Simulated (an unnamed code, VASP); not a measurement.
One calculation of Hf3N2, two programs

```
Hf N
1.0
     1.60433    0.92626    7.76763
    -1.60433    0.92626    7.76763
     0.00000   -1.85252    7.76763
Hf N
3 2
Direct
  0.77962 0.77962 0.77962
  0.22038 0.22038 0.22038
  0.00000 0.00000 0.00000
  0.61206 0.61206 0.61206
  0.38794 0.38794 0.38794
```

Alike in both runs: functional r2SCAN; k mesh 6 × 6 × 6; occupations gaussian, width 0.1 eV; no spin polarisation.

The unnamed code relaxed the structure, and its values are those at the end. VASP's run is a single point on that final structure, the one shown.

|  | VASP | unnamed code |
| --- | --- | --- |
| version | VASP 6.6.1 | unnamed code |
| potentials or method | VASP PAW PBE potentials, release 64 (Hf_pv, N) | scalar-relativistic, plane waves, PAW |
| plane-wave cutoff (eV) | 520 | 500 |
| valence electrons in the cell | 40 | 88 |

VASP gave:

| Item | Value |
| --- | --- |
| gap on the k mesh at the Fermi level (eV) | none |
| pressure (GPa) | -1.9 |
| rms of the force components (eV/Å) | 0.029 |

Problem. Estimate the unnamed code's values.

Solution. gap on the k mesh at the Fermi level (eV): none; pressure (GPa): 0.0; rms of the force components (eV/Å): 0.002.

VASP's potentials were made for PBE, not for r2SCAN. A gap of «none» marks a metal or a gap that the smearing closes. The functional is the same, so the differences come from potentials, cutoffs and numerics. VASP's potentials hold 40 valence electrons a cell and the unnamed code's 88, so a difference there can come from the potentials and not from the codes.

The k mesh is coarse, so the values compare programs but aren't converged. Neither program's run includes spin-orbit coupling.

Time and hardware:

|  | unnamed code | VASP |
| --- | --- | --- |
| wall time | 175 s | not given |
| run on | 1 thread | 1 core |
| processor | Intel Xeon at 2.5 GHz (Skylake/Cascade Lake) | Intel Xeon 8259CL |
| launch command | `dft run input.yaml --threads 1 --pin off --max-ram 2560MiB --backend cpu --events-out ev --progress --plain --runs-dir out` | `mpirun -np 1 vasp_std > vasp.out` |

Each time is that of a single run on a shared host, so it is rough. The unnamed code's time covers its whole relaxation, of 6 steps. The unnamed code was a development build. These times show the scale of the cost.
